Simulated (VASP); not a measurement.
# Si3O (P6_322) in VASP: electric field gradients with PBEsol

Aim: the electric field gradients of Si3O with PBEsol.

All numbers are computed with VASP 6.6.1; they aren't measurements. Logs are shortened: lines on timing, memory, paths and dates and some standing lists are left out, and cuts for length are marked.

**1. The cell of the first run**

The structure is hexagonal, space group P6_322 (No. 182). The conventional cell has a = 6.044 Å, b = 6.044 Å, c = 3.428 Å, α = 90.00°, β = 90.00°, γ = 120.00°. Within 2.8 Å of Si (site symmetry 2) lie 2 O at 2.15 Å and 6 Si at 2.52 to 2.71 Å. Within 2.8 Å of O (site symmetry 32) lie 6 Si at 2.15 Å.

**2. Electric field gradients, PBEsol**

Input file INCAR:

```
  PREC = Accurate
  ENCUT = 520
  EDIFF = 1E-8
  ISMEAR = -1
  SIGMA = 0.15
  LREAL = F
  LASPH = T
  NELM = 80
  ALGO = Normal
  ISIF = 2
  LWAVE = F
  LCHARG = F
  GGA = PS
  LEFG = T
  NBANDS = 28
```

Input file KPOINTS:

```
regular mesh
0
Gamma
  6 6 10
```

Input file POSCAR:

```
Si3O
1.0
    6.0441688151      0.0000000000      0.0000000000
   -3.0220844076      5.2344037387      0.0000000000
    0.0000000000      0.0000000000      3.4281754835
Si O
6 2
Direct
    0.3467185502      0.0000000000      0.0000000000
    0.3467185502      0.3467185502      0.5000000000
    0.0000000000      0.3467185502      0.0000000000
    0.6532814498      0.0000000000      0.5000000000
    0.6532814498      0.6532814498      0.0000000000
    0.0000000000      0.6532814498      0.5000000000
    0.3333333333      0.6666666667      0.2500000000
    0.6666666667      0.3333333333      0.7500000000
```

Potentials or basis: VASP PAW PBE potentials, release 64 (Si, O).

Started as:

```bash
cat potpaw_PBE.64/Si/POTCAR potpaw_PBE.64/O/POTCAR > POTCAR
mpirun -np 1 vasp_std > vasp.out
```

OUTCAR:

```text
PREC = Accurate
   ENCUT = 520
   EDIFF = 1E-8
   ISMEAR = -1
   LREAL = F
   LASPH = T
   NELM = 80
   ISIF = 2
   GGA = PS

 ion  position               nearest neighbor table
   1  0.347  0.000  0.000-   7 2.15   8 2.15   4 2.52   4 2.52   6 2.71   6 2.71   2 2.71   2 2.71

   2  0.347  0.347  0.500-   8 2.15   7 2.15   5 2.52   5 2.52   3 2.71   3 2.71   1 2.71   1 2.71

   3  0.000  0.347  0.000-   8 2.15   7 2.15   6 2.52   6 2.52   2 2.71   2 2.71   4 2.71   4 2.71

   4  0.653  0.000  0.500-   8 2.15   7 2.15   1 2.52   1 2.52   3 2.71   3 2.71   5 2.71   5 2.71

   5  0.653  0.653  0.000-   7 2.15   8 2.15   2 2.52   2 2.52   6 2.71   6 2.71   4 2.71   4 2.71

   6  0.000  0.653  0.500-   7 2.15   8 2.15   3 2.52   3 2.52   5 2.71   5 2.71   1 2.71   1 2.71

   7  0.333  0.667  0.250-   6 2.15   1 2.15   3 2.15   4 2.15   5 2.15   2 2.15
   8  0.667  0.333  0.750-   3 2.15   4 2.15   6 2.15   1 2.15   2 2.15   5 2.15

  LATTYP: Found a hexagonal cell.
 ALAT       =     6.0441688151
 C/A-ratio  =     0.5671872491

  Lattice vectors:

 A1 = (   6.0441688151,   0.0000000000,   0.0000000000)
 A2 = (  -3.0220844076,   5.2344037387,   0.0000000000)
 A3 = (   0.0000000000,   0.0000000000,   3.4281754835)

Analysis of symmetry for initial positions (statically):
=====================================================================
 Subroutine PRICEL returns:
 Original cell was already a primitive cell.

 Routine SETGRP: Setting up the symmetry group for a
 hexagonal supercell.

 Subroutine GETGRP returns: Found 12 space group operations
 (whereof  6 operations were pure point group operations)
 out of a pool of 24 trial point group operations.

The static configuration has the point symmetry D_3 .
 The point group associated with its full space group is D_6 .

Analysis of symmetry for dynamics (positions and initial velocities):
=====================================================================
 Subroutine PRICEL returns:
 Original cell was already a primitive cell.

 Routine SETGRP: Setting up the symmetry group for a
 hexagonal supercell.

 Subroutine GETGRP returns: Found 12 space group operations
 (whereof  6 operations were pure point group operations)
 out of a pool of 24 trial point group operations.

The dynamic configuration has the point symmetry D_3 .
 The point group associated with its full space group is D_6 .

 Subroutine INISYM returns: Found 12 space group operations
 (whereof  6 operations are pure point group operations),
 and found     1 'primitive' translations

----------------------------------------------------------------------------------------

                                     Primitive cell

  volume of cell :     108.4593

  direct lattice vectors                    reciprocal lattice vectors
     6.044168815  0.000000000  0.000000000     0.165448721  0.095521864  0.000000000
    -3.022084408  5.234403739  0.000000000     0.000000000  0.191043727  0.000000000
     0.000000000  0.000000000  3.428175484     0.000000000  0.000000000  0.291700353

  length of vectors
     6.044168815  6.044168815  3.428175484     0.191043727  0.191043727  0.291700353

  position of ions in fractional coordinates (direct lattice)
     0.346718550  0.000000000  0.000000000
     0.346718550  0.346718550  0.500000000
     0.000000000  0.346718550  0.000000000
     0.653281450  0.000000000  0.500000000
     0.653281450  0.653281450  0.000000000
     0.000000000  0.653281450  0.500000000
     0.333333333  0.666666667  0.250000000
     0.666666667  0.333333333  0.750000000

  ion indices of the primitive-cell ions
   primitive index   ion index
                 1           1
                 2           2
                 3           3
                 4           4
                 5           5
                 6           6
                 7           7
                 8           8

[... 77 lines left out ...]
   ISIF   =      2    stress and relaxation
   ISYM   =      2    0-nonsym 1-usesym 2-fastsym
   POTIM  = 0.5000    time-step for ionic-motion
   TEBEG  =    0.0;   TEEND  =   0.0 temperature during run
   PSTRESS=    0.0 pullay stress
   NELECT =      36.0000    total number of electrons
   NUPDOWN=      -1.0000    fix difference up-down
   EMIN   =  10.00;   EMAX   =-10.00  energy-range for DOS
   EFERMI =   0.00;   METHOD = LEGACY
   ISMEAR =    -1;   SIGMA  =   0.15  broadening in eV -4-tet -1-fermi 0-gaus
   EFERMI_NEDOS =   21; number of points for ismear=-14 and -15
   IALGO  =     38    algorithm
   IMIX   =      4    mixing-type and parameters
     AMIX     =   0.40;   BMIX     =  1.00
     AMIX_MAG =   1.60;   BMIX_MAG =  1.00
  volume/ion in A,a.u.               =      13.56        91.49
  Fermi-wavevector in a.u.,A,eV,Ry     =   1.133496  2.141997 17.480949  1.284814
  Thomas-Fermi vector in A             =   2.270199
   LORBIT       =      0    0 simple, 1 ext, 2 COOP (PROOUT), +10 PAW based schemes
   GGA     = PS    functional components
   LHFCALC =     F    Hartree Fock is set to
   AEXX    =    0.0000 exact exchange contribution
   IVDW    =     0    specifies the selected vdW correction
   LEPSILON=     F    determine dielectric tensor
   LRPA    =     F    only Hartree local field effects (RPA)
 non-spin polarized calculation
  energy-cutoff  :      520.00
  volume of cell :      108.46
 maximum number of plane-waves:      2961
 NGX is ok and might be reduce to    48
   NGX = 23   NGY = 23   NGZ = 13

 number of electron      35.9999997 magnetization

 Free energy of the ion-electron system (eV)
  ---------------------------------------------------
  ext. energy  EPLUGINS =         0.00000000
  ---------------------------------------------------
  free energy    TOTEN  =       -44.50232232 eV

  energy without entropy =      -44.32183173  energy(sigma->0) =      -44.41207702

 E-fermi :   8.5009     XC(G=0): -11.0125

 val. band max:        8.4834723738   @ k =   0.0000   0.0000   0.5000
 cond. band min:       8.5287172394   @ k =   0.1667   0.0000   0.0000
 fundamental gap:      0.0452448655
 Fermi energy:         8.5009475752

 k-point     1 :       0.0000    0.0000    0.0000
  band No.  band energies     occupation
      1     -12.2629      2.00000
      2     -11.7682      2.00000
      3      -2.3614      2.00000
      4      -2.3614      2.00000
      5      -2.1577      2.00000
      6      -0.8866      2.00000
[... 733 lines left out ...]
     27      14.0334      0.00000
     28      14.6556      0.00000

 [... further k-points ...]

------------------------ aborting loop because EDIFF is reached ----------------------------------------

  FORCE on cell =-STRESS in cart. coord.  units (eV):
  Direction    XX          YY          ZZ          XY          YZ          ZX
  --------------------------------------------------------------------------------------
  -------------------------------------------------------------------------------------
  Total        0.1176254      0.1176254      0.0678799     -0.0000000      0.0000000     -0.0000000
  in kB        1.7375796      1.7375796      1.0027318     -0.0000000      0.0000000     -0.0000000
  external PRESSURE =       1.4926303 kB  Pullay stress =       0.0000000 kB

 VOLUME and BASIS-vectors are now :
 -----------------------------------------------------------------------------
  energy-cutoff  :      520.00
  volume of cell :      108.46
      direct lattice vectors                 reciprocal lattice vectors
     6.044168815  0.000000000  0.000000000     0.165448721  0.095521864  0.000000000
    -3.022084408  5.234403739  0.000000000     0.000000000  0.191043727  0.000000000
     0.000000000  0.000000000  3.428175484     0.000000000  0.000000000  0.291700353

 POSITION                                       TOTAL-FORCE (eV/Angst)
 -----------------------------------------------------------------------------------
      2.09563      0.00000      0.00000        -0.015564      0.000000     -0.000000
      1.04781      1.81486      1.71409        -0.007782     -0.013479      0.000000
     -1.04781      1.81486      0.00000         0.007782     -0.013479      0.000000
      3.94854      0.00000      1.71409         0.015564      0.000000      0.000000
      1.97427      3.41954      0.00000         0.007782      0.013479      0.000000
     -1.97427      3.41954      1.71409        -0.007782      0.013479      0.000000
     -0.00000      3.48960      0.85704        -0.000000      0.000000      0.000000
      3.02208      1.74480      2.57113        -0.000000      0.000000     -0.000000
 -----------------------------------------------------------------------------------
    total drift:                               -0.000000      0.000000     -0.000000

  FREE ENERGIE OF THE ION-ELECTRON SYSTEM (eV)
  ---------------------------------------------------
  free  energy   TOTEN  =       -44.5023223216 eV

  energy  without entropy=      -44.3218317258  energy(sigma->0) =      -44.41207702

 Electric field gradients (V/A^2)
---------------------------------------------------------------------
 ion       V_xx      V_yy      V_zz      V_xy      V_xz      V_yz
---------------------------------------------------------------------
   1     -12.423    45.609   -33.185    -0.000     0.000   -33.967
   2      31.101     2.085   -33.185   -25.129    29.417   -16.984
   3      31.101     2.085   -33.185    25.129    29.417    16.984
   4     -12.423    45.609   -33.185    -0.000    -0.000    33.967
   5      31.101     2.085   -33.185   -25.129   -29.417    16.984
   6      31.101     2.085   -33.185    25.129   -29.417   -16.984
   7      24.844    24.848   -49.692     0.003     0.000     0.000
   8      24.844    24.848   -49.692     0.003    -0.000    -0.000
---------------------------------------------------------------------

 Electric field gradients after diagonalization (V/A^2)
 (convention: |V_zz| > |V_xx| > |V_yy|)
----------------------------------------------------------------------
 ion       V_xx      V_yy      V_zz     asymmetry (V_yy - V_xx)/ V_zz
----------------------------------------------------------------------
   1     -45.807   -12.423    58.230       0.573
   2     -45.807   -12.423    58.230       0.573
   3     -45.807   -12.423    58.230       0.573
   4     -45.807   -12.423    58.230       0.573
   5     -45.807   -12.423    58.230       0.573
   6     -45.807   -12.423    58.230       0.573
   7      24.850    24.842   -49.692       0.000
   8      24.850    24.842   -49.692       0.000
----------------------------------------------------------------------

           NMR quadrupolar parameters

 Cq : quadrupolar parameter    Cq=e*Q*V_zz/h
 eta: asymmetry parameters     (V_yy - V_xx)/ V_zz
 Q  : nuclear electric quadrupole moment in mb (millibarn)
----------------------------------------------------------------------
 ion       Cq(MHz)       eta       Q (mb)
----------------------------------------------------------------------
   1       0.141       0.573       1.000
   2       0.141       0.573       1.000
   3       0.141       0.573       1.000
   4       0.141       0.573       1.000
   5       0.141       0.573       1.000
   6       0.141       0.573       1.000
   7      -0.120       0.000       1.000
   8      -0.120       0.000       1.000
----------------------------------------------------------------------
```

Wall time 3 min (1 thread of Intel Xeon Platinum 8259CL at 2.50GHz (Skylake/Cascade Lake), shared host); peak memory 0.28 GiB.

What came out:

```yaml
Free_energy: -44.5023 eV
Pressure: 0.1 GPa
Largest_force: 0.016 eV/Å
Band_gap_on_the_k_mesh: zero (band 18 reaches 9.53 eV, above the bottom of band 19 at 7.15 eV)
```

Forces in eV/Å, atoms in the order of the input:
```
Si  -0.016  0.000  0.000
Si  -0.008 -0.013  0.000
Si   0.008 -0.013  0.000
Si   0.016  0.000  0.000
Si   0.008  0.013  0.000
Si  -0.008  0.013  0.000
O    0.000  0.000  0.000
O    0.000  0.000  0.000
```

Levels at points of the mesh, in eV from the Fermi level:
```
           k point  band 14  band 15  band 16  band 17  band 18  band 19  band 20  band 21  band 22  band 23
(0.00, 0.00, 0.00)    -2.28    -2.28     0.15     0.15     0.24     1.74     1.82     1.82     2.93     2.93
(0.50, 0.00, 0.00)    -2.27    -1.56    -1.29    -0.84     1.03     1.39     2.12     2.44     2.63     2.86
(0.00, 0.00, 0.50)    -4.98    -1.44    -1.44    -1.06    -1.06    -0.02    -0.02     2.53     2.53     2.81
(0.50, 0.00, 0.50)    -4.08    -2.22    -2.22    -2.04    -2.04     0.52     0.52     0.91     0.91     1.99
```

Electric field gradients, principal values (V/Å²):
| atom | least | middle | greatest (by size) |
| --- | --- | --- | --- |
| 1 Si | -12.423 | -45.807 | 58.230 |
| 2 Si | -12.423 | -45.807 | 58.230 |
| 3 Si | -12.423 | -45.807 | 58.230 |
| 4 Si | -12.423 | -45.807 | 58.230 |
| 5 Si | -12.423 | -45.807 | 58.230 |
| 6 Si | -12.423 | -45.807 | 58.230 |
| 7 O | 24.842 | 24.850 | -49.692 |
| 8 O | 24.842 | 24.850 | -49.692 |

Caveat: without QUAD_EFG the Cq values of the log hold for a quadrupole moment of 1 mb, not for the nuclei; the PAW data sets were made with another functional, which shifts forces and pressure a little.
